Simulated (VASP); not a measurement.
Crystal: V.

```
CELL_PARAMETERS angstrom
-1.49120 1.49120 1.49120
1.49120 -1.49120 1.49120
1.49120 1.49120 -1.49120
ATOMIC_POSITIONS crystal
V 0.00000 0.00000 0.00000
```

```yaml
Program: VASP 6.6.1
Task: relaxation of cell and atoms
Functional: LDA
Potentials_or_basis: VASP PAW LDA potentials, release 64 (V_sv)
Cutoff: 500 eV
k_mesh: 10 × 10 × 10
Occupations: gaussian, width 0.1 eV
Spin: no spin polarisation
```

At the start: pressure -9.3 GPa; volume 13.26 Å³/atom.

Question: Where does the relaxation end?

Answer: Over 3 steps the energy falls by 19.0 meV/atom and the volume is 12.64 Å³/atom (-4.7 %); space group Im-3m (No. 229, to 0.1 Å) before and after.

The path:
```
step  energy change (eV)  largest force (eV/Å)  pressure (GPa)  volume (Å³)
   1              0.0000                0.0000           -9.34        13.26
   2              0.0162                0.0000           14.74        11.83
   3             -0.0190                0.0000           -0.21        12.64
```

Final structure:
```cif
data_structure
_symmetry_space_group_name_H-M 'P 1'
_symmetry_Int_Tables_number 1
_cell_length_a 2.5418
_cell_length_b 2.5418
_cell_length_c 2.5418
_cell_angle_alpha 109.471
_cell_angle_beta 109.471
_cell_angle_gamma 109.471
_cell_volume 12.64
loop_
_atom_site_label
_atom_site_type_symbol
_atom_site_fract_x
_atom_site_fract_y
_atom_site_fract_z
_atom_site_occupancy
V1 V 0.00000 0.00000 0.00000 1
```

Time and hardware: the LDA cell relaxation behind this took 11 s on one MPI rank of Intel Xeon (Emerald Rapids). The command was `mpirun -np 1 vasp_std > vasp.out`. The host was shared with other jobs, which can slow a run.
